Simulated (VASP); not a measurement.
# GaAs (R3m) in VASP: notebook

The runs below take GaAs through relaxation of the atoms, with LDA.

Program: VASP 6.6.1. These are calculated values, not measurements. Logs are shortened: lines on timing, memory, paths and dates and some standing lists are left out, and cuts for length are marked.

## (1) The cell of the first run

Symmetry: R3m, No. 160, trigonal system. Conventional cell: a = 3.949 Å, b = 3.949 Å, c = 9.898 Å, α = 90.00°, β = 90.00°, γ = 120.00°. Within 3.2 Å of Ga (site symmetry 3m) lie 4 As at 2.43 to 2.45 Å. As (site symmetry 3m) has 4 Ga at 2.43 to 2.45 Å within 3.2 Å.

## (2) Relaxation of the atoms, LDA (strained cell)

Input file INCAR:

```
ALGO = Normal
EDIFF = 1E-7
EDIFFG = -0.002
ENCUT = 450
GGA_COMPAT = F
IBRION = 2
ISIF = 2
ISMEAR = 0
LASPH = T
LCHARG = F
LREAL = F
LWAVE = F
NELM = 120
NELMIN = 4
NSW = 60
PREC = Accurate
SIGMA = 0.01
```

Input file KPOINTS:

```
k-points
0
Gamma
  9 9 9
```

Input file POSCAR:

```
GaAs
1.0
    0.0431825150      2.8357200191      2.8357200191
    2.8357200191      0.0431825150      2.8357200191
    2.8357200191      2.8357200191      0.0431825150
Ga As
1 1
Direct
    0.0010765556      0.0010765556      0.0010765556
    0.2489234444      0.2489234444      0.2489234444
```

Potentials or basis: VASP PAW LDA potentials, release 64 (Ga_d, As).

Started as:

```bash
$ cat potpaw_LDA.64/Ga_d/POTCAR potpaw_LDA.64/As/POTCAR > POTCAR
$ mpirun -np 1 vasp_std > vasp.out
```

OUTCAR:

```text
EDIFF = 1E-7
   EDIFFG = -0.002
   ENCUT = 450
   IBRION = 2
   ISIF = 2
   ISMEAR = 0
   LASPH = T
   LREAL = F
   NELM = 120
   NELMIN = 4
   NSW = 60
   PREC = Accurate

 ion  position               nearest neighbor table
   1  0.001  0.001  0.001-   2 2.43   2 2.43   2 2.43   2 2.45
   2  0.249  0.249  0.249-   1 2.43   1 2.43   1 2.43   1 2.45

  LATTYP: Found a trigonal (rhomboedric) cell.
 ALAT       =     4.0105461951
 COS(alpha) =     0.5151683280

  Lattice vectors:

 A1 = (   0.0431825150,   2.8357200191,   2.8357200191)
 A2 = (   2.8357200191,   0.0431825150,   2.8357200191)
 A3 = (   2.8357200191,   2.8357200191,   0.0431825150)

Analysis of symmetry for initial positions (statically):
=====================================================================
 Subroutine PRICEL returns:
 Original cell was already a primitive cell.

 Routine SETGRP: Setting up the symmetry group for a
 trigonal (rhombohedral) supercell.

 Subroutine GETGRP returns: Found  6 space group operations
 (whereof  6 operations were pure point group operations)
 out of a pool of 12 trial point group operations.

The static configuration has the point symmetry C_3v.

Analysis of symmetry for dynamics (positions and initial velocities):
=====================================================================
 Subroutine PRICEL returns:
 Original cell was already a primitive cell.

 Routine SETGRP: Setting up the symmetry group for a
 trigonal (rhombohedral) supercell.

 Subroutine GETGRP returns: Found  6 space group operations
 (whereof  6 operations were pure point group operations)
 out of a pool of 12 trial point group operations.

The dynamic configuration has the point symmetry C_3v.

 Subroutine INISYM returns: Found  6 space group operations
 (whereof  6 operations are pure point group operations),
 and found     1 'primitive' translations

----------------------------------------------------------------------------------------

                                     Primitive cell

  volume of cell :      44.5641

  direct lattice vectors                    reciprocal lattice vectors
[... 145 lines left out ...]
  in kB       -7.3258804     -7.3258804     -7.3258804     -8.7191518     -8.7191518     -8.7191518
  external PRESSURE =      -7.3258804 kB  Pullay stress =       0.0000000 kB

 VOLUME and BASIS-vectors are now :
 -----------------------------------------------------------------------------
  energy-cutoff  :      450.00
  volume of cell :       44.56
      direct lattice vectors                 reciprocal lattice vectors
     0.043182515  2.835720019  2.835720019    -0.180401605  0.177695645  0.177695645
     2.835720019  0.043182515  2.835720019     0.177695645 -0.180401605  0.177695645
     2.835720019  2.835720019  0.043182515     0.177695645  0.177695645 -0.180401605

 POSITION                                       TOTAL-FORCE (eV/Angst)
 -----------------------------------------------------------------------------------
      0.00615      0.00615      0.00615        -0.007933     -0.007933     -0.007933
      1.42250      1.42250      1.42250         0.007933      0.007933      0.007933
 -----------------------------------------------------------------------------------
    total drift:                                0.000023      0.000023      0.000023

  FREE ENERGIE OF THE ION-ELECTRON SYSTEM (eV)
  ---------------------------------------------------
  free  energy   TOTEN  =        -9.6329414541 eV

  energy  without entropy=       -9.6329414541  energy(sigma->0) =       -9.63294145

--------------------------------------- Ionic step        2  -------------------------------------------

 number of electron      17.9999993 magnetization

 Free energy of the ion-electron system (eV)
  ---------------------------------------------------
  ext. energy  EPLUGINS =         0.00000000
  ---------------------------------------------------
  free energy    TOTEN  =        -9.63295180 eV

  energy without entropy =       -9.63295180  energy(sigma->0) =       -9.63295180

 E-fermi :   4.0879     XC(G=0):  -9.9731

 val. band max:        3.9950735552   @ k =   0.0000   0.0000   0.0000
 cond. band min:       4.3543154898   @ k =   0.0000   0.0000   0.0000
 fundamental gap:      0.3592419345
 Fermi energy:         4.0879158672

 k-point     1 :       0.0000    0.0000    0.0000
  band No.  band energies     occupation
      1     -11.0218      2.00000
      2     -11.0218      2.00000
      3     -11.0215      2.00000
      4     -10.9404      2.00000
      5     -10.9404      2.00000
      6      -8.9302      2.00000
      7       3.8038      2.00000
      8       3.9951      2.00000
      9       3.9951      2.00000
     10       4.3543      0.00000
     11       7.4659      0.00000
     12       7.6960      0.00000
     13       7.6960      0.00000
[... 354 lines left out ...]
  band No.  band energies     occupation
      1     -11.1327      2.00000
      2     -10.9739      2.00000
      3     -10.9716      2.00000
      4     -10.9662      2.00000
      5     -10.9274      2.00000
      6      -6.5190      2.00000
      7      -2.7905      2.00000
      8       1.1598      2.00000
      9       1.3378      2.00000
     10       5.1827      0.00000
     11       5.6790      0.00000
     12      13.6436      0.00000
     13      13.6654      0.00000

 [... further k-points ...]
[... 5 lines left out ...]
  --------------------------------------------------------------------------------------
  -------------------------------------------------------------------------------------
  Total       -0.2028714     -0.2028714     -0.2028714     -0.2473426     -0.2473426     -0.2473426
  in kB       -7.2936666     -7.2936666     -7.2936666     -8.8925009     -8.8925009     -8.8925009
  external PRESSURE =      -7.2936666 kB  Pullay stress =       0.0000000 kB

 VOLUME and BASIS-vectors are now :
 -----------------------------------------------------------------------------
  energy-cutoff  :      450.00
  volume of cell :       44.56
      direct lattice vectors                 reciprocal lattice vectors
     0.043182515  2.835720019  2.835720019    -0.180401605  0.177695645  0.177695645
     2.835720019  0.043182515  2.835720019     0.177695645 -0.180401605  0.177695645
     2.835720019  2.835720019  0.043182515     0.177695645  0.177695645 -0.180401605

 POSITION                                       TOTAL-FORCE (eV/Angst)
 -----------------------------------------------------------------------------------
      0.00577      0.00577      0.00577        -0.000890     -0.000890     -0.000890
      1.42289      1.42289      1.42289         0.000890      0.000890      0.000890
 -----------------------------------------------------------------------------------
    total drift:                                0.000153      0.000153      0.000153

  FREE ENERGIE OF THE ION-ELECTRON SYSTEM (eV)
  ---------------------------------------------------
  free  energy   TOTEN  =        -9.6329518017 eV

  energy  without entropy=       -9.6329518017  energy(sigma->0) =       -9.63295180

 reached required accuracy - stopping structural energy minimisation
```

CONTCAR:

```text
GaAs
   1.00000000000000
     0.0431825150000000    2.8357200191000000    2.8357200191000000
     2.8357200191000000    0.0431825150000000    2.8357200191000000
     2.8357200191000000    2.8357200191000000    0.0431825150000000
  Ga              As
     1     1
Direct
     0.0010095861477645    0.0010095861477645    0.0010095861477645
     0.2489904138522356    0.2489904138522356    0.2489904138522356

  0.00000000E+00  0.00000000E+00  0.00000000E+00
  0.00000000E+00  0.00000000E+00  0.00000000E+00
```

It took 42 s on 1 thread of Oxide Virtual Turin-like, shared host; peak memory 0.14 GiB.

Results:

| Item | Value |
| --- | --- |
| Free energy | -9.6330 eV |
| Energy gained by relaxing | 0.0 meV/atom |
| Ionic steps | 2 |
| Pressure after relaxing | -0.7 GPa |
| Band gap on the k mesh | 0.36 eV |

Final structure:
```
CELL_PARAMETERS angstrom
0.04318 2.83572 2.83572
2.83572 0.04318 2.83572
2.83572 2.83572 0.04318
ATOMIC_POSITIONS crystal
Ga 0.00101 0.00101 0.00101
As 0.24899 0.24899 0.24899
```

Caveat: the cell differs from its parent crystal (strained cell); semilocal functionals underestimate gaps, and a narrow one can read as zero.

## (3) Relaxation of the atoms, LDA (strained cell)

Input file INCAR:

```
SYSTEM = GaAs
PREC     = Accurate       ! precision mode
ENCUT    = 450            ! plane-wave cutoff, eV
EDIFF    = 1E-7           ! SCF threshold, eV
ISMEAR   = 0              ! smearing method
SIGMA    = 0.01           ! smearing width, eV
LREAL    = .FALSE.        ! projectors in reciprocal space
LASPH    = .TRUE.         ! aspherical terms in the spheres
NELM     = 120            ! most SCF steps
ALGO     = Normal         ! electronic algorithm
ISIF     = 2              ! what is computed and relaxed
LWAVE    = .FALSE.        ! write WAVECAR
LCHARG   = .FALSE.        ! write CHGCAR
GGA      = CA             ! functional
IBRION   = 2              ! ionic algorithm
NSW      = 60             ! ionic steps
EDIFFG   = -0.002         ! ionic threshold
GGA_COMPAT= .FALSE.      
NELMIN   = 4
```

Input file KPOINTS:

```
regular mesh
0
G
  9 9 9
  0 0 0
```

Input file POSCAR:

```
GaAs
1.0
    0.0438397220      2.8353914156      2.8353914156
    2.8353914156      0.0438397220      2.8353914156
    2.8353914156      2.8353914156      0.0438397220
Ga As
1 1
Direct
    0.0009826302      0.0009826302      0.0009826302
    0.2490173698      0.2490173698      0.2490173698
```

Potentials or basis: VASP PAW LDA potentials, release 64 (Ga_d, As).

Started as:

```bash
$ cat potpaw_LDA.64/Ga_d/POTCAR potpaw_LDA.64/As/POTCAR > POTCAR
$ mpirun -np 1 vasp_std > vasp.out
```

Wall time 48 s (1 thread of Oxide Virtual Turin-like, shared host); peak memory 0.14 GiB.

It converged, with:

- Free energy: -9.6329 eV
- Energy gained by relaxing: 0.0 meV/atom
- Ionic steps: 2
- Pressure after relaxing: -0.7 GPa
- Band gap on the k mesh: 0.36 eV

Stress tensor (GPa, compression positive):
```
-0.68 -0.91 -0.91
-0.91 -0.68 -0.91
-0.91 -0.91 -0.68
```

Final structure:
```yaml
crystal:
  lattice:
    - [0.04384, 2.83539, 2.83539]
    - [2.83539, 0.04384, 2.83539]
    - [2.83539, 2.83539, 0.04384]
  atoms:
    - { symbol: Ga, position: [0.00101, 0.00101, 0.00101] }
    - { symbol: As, position: [0.24899, 0.24899, 0.24899] }
```

Levels at points of the mesh, in eV from the valence-band top:
| k point | band 7 | band 8 | band 9 | band 10 | band 11 | band 12 |
| --- | --- | --- | --- | --- | --- | --- |
| (0.00, 0.00, 0.00) | -0.19 | 0.00 | 0.00 | 0.36 | 3.47 | 3.70 |

Caveat: the cell differs from its parent crystal (strained cell); semilocal functionals underestimate gaps, and a narrow one can read as zero. A k mesh can miss the band edges.
